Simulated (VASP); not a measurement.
# SiGe (Pm-3m) in VASP: single point with PBE

Aim: the single point of SiGe with PBE.

All numbers are computed with VASP 6.6.1; they aren't measurements. Logs are shortened: lines on timing, memory, paths and dates and some standing lists are left out, and cuts for length are marked.

## Step 1: The cell of the first run

It takes space group Pm-3m (No. 221, cubic). Conventional cell: a = 3.210 Å, b = 3.210 Å, c = 3.210 Å, α = 90.00°, β = 90.00°, γ = 90.00°. Ge (site symmetry m-3m) has 8 Si at 2.78 Å and 6 Ge at 3.21 Å within 3.7 Å. Within 3.7 Å of Si (site symmetry m-3m) lie 8 Ge at 2.78 Å and 6 Si at 3.21 Å.

## Step 2: Single point, PBE, collinear spin, zero start

INCAR

```
ALGO     = Normal         # electronic algorithm
EDIFF    = 1E-6           # SCF threshold, eV
ENCUT    = 500            # plane-wave cutoff, eV
GGA      = PE             # functional
GGA_COMPAT= False        
ISIF     = 2              # what is computed and relaxed
ISMEAR   = -1             # smearing method
ISPIN    = 2              # spin polarisation
LASPH    = True           # aspherical terms in the spheres
LCHARG   = False          # write CHGCAR
LORBIT   = 11             # projections on sites
LREAL    = False          # projectors in reciprocal space
LWAVE    = False          # write WAVECAR
MAGMOM   = 0 0            # initial moments
NBANDS   = 20             # bands
NELM     = 200            # most SCF steps
PREC     = Accurate       # precision mode
SIGMA    = 0.02           # smearing width, eV
```

KPOINTS

```
k-points
0
Gamma
  6 6 6
```

POSCAR

```
SiGe
1.0
    3.2101506375      0.0000000000      0.0000000000
    0.0000000000      3.2101506375      0.0000000000
    0.0000000000      0.0000000000      3.2101506375
Ge Si
1 1
Direct
    0.0000000000      0.0000000000      0.0000000000
    0.5000000000      0.5000000000      0.5000000000
```

Potentials or basis: VASP PAW PBE potentials, release 64 (Ge_d, Si).

Run with:

```
$ cat potpaw_PBE.64/Ge_d/POTCAR potpaw_PBE.64/Si/POTCAR > POTCAR
$ mpirun -np 1 vasp_std > vasp.out
```

OUTCAR:

```text
EDIFF = 1E-6
   ENCUT = 500
   GGA = PE
   ISIF = 2
   ISMEAR = -1
   ISPIN = 2
   LASPH = True
   LORBIT = 11
   LREAL = False
   NELM = 200
   PREC = Accurate

 ion  position               nearest neighbor table
   1  0.000  0.000  0.000-   2 2.78   2 2.78   2 2.78   2 2.78   2 2.78   2 2.78   2 2.78   2 2.78

   2  0.500  0.500  0.500-   1 2.78   1 2.78   1 2.78   1 2.78   1 2.78   1 2.78   1 2.78   1 2.78

  LATTYP: Found a simple cubic cell.
 ALAT       =     3.2101506375

  Lattice vectors:

 A1 = (   3.2101506375,   0.0000000000,   0.0000000000)
 A2 = (   0.0000000000,   3.2101506375,   0.0000000000)
 A3 = (   0.0000000000,   0.0000000000,   3.2101506375)

Analysis of symmetry for initial positions (statically):
=====================================================================
 Subroutine PRICEL returns:
 Original cell was already a primitive cell.

 Routine SETGRP: Setting up the symmetry group for a
 simple cubic supercell.

 Subroutine GETGRP returns: Found 48 space group operations
 (whereof 48 operations were pure point group operations)
 out of a pool of 48 trial point group operations.

The static configuration has the point symmetry O_h .

Analysis of symmetry for dynamics (positions and initial velocities):
=====================================================================
 Subroutine PRICEL returns:
 Original cell was already a primitive cell.

 Routine SETGRP: Setting up the symmetry group for a
 simple cubic supercell.

 Subroutine GETGRP returns: Found 48 space group operations
 (whereof 48 operations were pure point group operations)
 out of a pool of 48 trial point group operations.

The dynamic configuration has the point symmetry O_h .

Analysis of structural, dynamic, and magnetic symmetry:
=====================================================================
 Subroutine PRICEL returns:
 Original cell was already a primitive cell.

 Routine SETGRP: Setting up the symmetry group for a
 simple cubic supercell.

 Subroutine GETGRP returns: Found 48 space group operations
 (whereof 48 operations were pure point group operations)
 out of a pool of 48 trial point group operations.

The overall configuration has the point symmetry O_h .

 Subroutine INISYM returns: Found 48 space group operations
 (whereof 48 operations are pure point group operations),
 and found     1 'primitive' translations

[... 111 lines left out ...]
  Fermi-wavevector in a.u.,A,eV,Ry     =   1.336514  2.525646 24.303683  1.786270
  Thomas-Fermi vector in A             =   2.465135
   LORBIT       =     11    0 simple, 1 ext, 2 COOP (PROOUT), +10 PAW based schemes
   GGA     = PE    functional components
   LHFCALC =     F    Hartree Fock is set to
   AEXX    =    0.0000 exact exchange contribution
   IVDW    =     0    specifies the selected vdW correction
   LEPSILON=     F    determine dielectric tensor
   LRPA    =     F    only Hartree local field effects (RPA)
 spin polarized calculation
  energy-cutoff  :      500.00
  volume of cell :       33.08
 maximum number of plane-waves:       852
 NGX is ok and might be reduce to    24
   NGX = 11   NGY = 11   NGZ = 11

 number of electron      17.9999973 magnetization       0.0000017

 number of electron      17.9999973 magnetization      -0.0000023

 Free energy of the ion-electron system (eV)
  ---------------------------------------------------
  ext. energy  EPLUGINS =         0.00000000
  ---------------------------------------------------
  free energy    TOTEN  =        -8.93272815 eV

  energy without entropy =       -8.92986101  energy(sigma->0) =       -8.93129458

 E-fermi :   8.1217     XC(G=0): -11.3189

 val. band max:        8.1121537011   @ k =   0.5000   0.1667   0.0000
 cond. band min:       8.1997859653   @ k =   0.1667   0.0000   0.0000
 fundamental gap:      0.0876322643
 Fermi energy:         8.1217325753

 spin component 1

 k-point     1 :       0.0000    0.0000    0.0000
  band No.  band energies     occupation
      1     -16.3469      1.00000
      2     -16.3469      1.00000
      3     -16.3007      1.00000
      4     -16.3007      1.00000
      5     -16.3007      1.00000
      6      -5.4223      1.00000
[... 436 lines left out ...]
      6       3.0583      1.00000
[... 12 lines left out ...]
     19      30.6638      0.00000
     20      30.6638      0.00000
 Fermi energy:         8.1217325753

 spin component 2

 k-point     1 :       0.0000    0.0000    0.0000
  band No.  band energies     occupation
      1     -16.3469      1.00000
      2     -16.3469      1.00000
      3     -16.3007      1.00000
      4     -16.3007      1.00000
      5     -16.3007      1.00000
      6      -5.4223      1.00000
[... 449 lines left out ...]
     19      30.6638      0.00000
     20      30.6638      0.00000

------------------------ aborting loop because EDIFF is reached ----------------------------------------

  FORCE on cell =-STRESS in cart. coord.  units (eV):
  Direction    XX          YY          ZZ          XY          YZ          ZX
  --------------------------------------------------------------------------------------
  -------------------------------------------------------------------------------------
  Total        0.8847192      0.8847192      0.8847192     -0.0000000      0.0000000      0.0000000
  in kB       42.8489103     42.8489103     42.8489103     -0.0000000      0.0000000      0.0000000
  external PRESSURE =      42.8489103 kB  Pullay stress =       0.0000000 kB

 VOLUME and BASIS-vectors are now :
 -----------------------------------------------------------------------------
  energy-cutoff  :      500.00
  volume of cell :       33.08
      direct lattice vectors                 reciprocal lattice vectors
     3.210150637  0.000000000  0.000000000     0.311511861  0.000000000  0.000000000
     0.000000000  3.210150637  0.000000000     0.000000000  0.311511861  0.000000000
     0.000000000  0.000000000  3.210150637     0.000000000  0.000000000  0.311511861

 POSITION                                       TOTAL-FORCE (eV/Angst)
 -----------------------------------------------------------------------------------
      0.00000      0.00000      0.00000         0.000000      0.000000      0.000000
      1.60508      1.60508      1.60508         0.000000      0.000000      0.000000
 -----------------------------------------------------------------------------------
    total drift:                                0.000000      0.000000      0.000000

  FREE ENERGIE OF THE ION-ELECTRON SYSTEM (eV)
  ---------------------------------------------------
  free  energy   TOTEN  =        -8.9327281548 eV

  energy  without entropy=       -8.9298610052  energy(sigma->0) =       -8.93129458

 total charge

# of ion       s       p       d       tot
------------------------------------------
    1        1.252   0.963  10.052  12.267
    2        0.883   0.663   0.000   1.546
--------------------------------------------------
tot          2.135   1.626  10.052  13.813

 magnetization (x)

# of ion       s       p       d       tot
------------------------------------------
    1        0.000   0.000   0.000   0.000
    2       -0.000  -0.000   0.000  -0.000
--------------------------------------------------
tot         -0.000  -0.000   0.000  -0.000
```

Wall time 11 s (1 thread of Intel Xeon Platinum 8488C (Sapphire Rapids), shared host); peak memory 0.15 GiB.

What came out:

```
Free energy                                           : -8.9327 eV
Pressure                                              : 4.3 GPa
Band gap on the k mesh                                : zero (filled and empty bands overlap)
Net moment                                            : 0.00 μB per cell
Valence electrons inside the program's atomic spheres : Ge 12.27; Si 1.55
```

Levels at points of the mesh, in eV from the Fermi level:
Spin up:
| k point | band 7 | band 8 | band 9 | band 10 | band 11 | band 12 |
| --- | --- | --- | --- | --- | --- | --- |
| (0.00, 0.00, 0.00) | -0.62 | -0.31 | -0.31 | -0.31 | 3.61 | 3.61 |
| (0.50, 0.00, 0.00) | -9.66 | 3.05 | 3.05 | 3.19 | 3.19 | 3.60 |
| (0.50, 0.50, 0.00) | -6.39 | -5.74 | -5.74 | 4.80 | 5.41 | 7.59 |
| (0.50, 0.50, 0.50) | -3.94 | -2.28 | -2.28 | -2.28 | -1.98 | -1.98 |
Spin down:
```csv
k point,band 5,band 6,band 7,band 8,band 9,band 10,band 11,band 12,band 13,band 14
"(0.00, 0.00, 0.00)",-24.42,-13.54,-0.62,-0.31,-0.31,-0.31,3.61,3.61,10.48,10.48
"(0.50, 0.00, 0.00)",-24.42,-10.25,-9.66,3.05,3.05,3.19,3.19,3.60,4.24,6.23
"(0.50, 0.50, 0.00)",-24.39,-7.47,-6.39,-5.74,-5.74,4.80,5.41,7.59,7.59,8.86
"(0.50, 0.50, 0.50)",-24.39,-5.06,-3.94,-2.28,-2.28,-2.28,-1.98,-1.98,-1.98,19.89
```
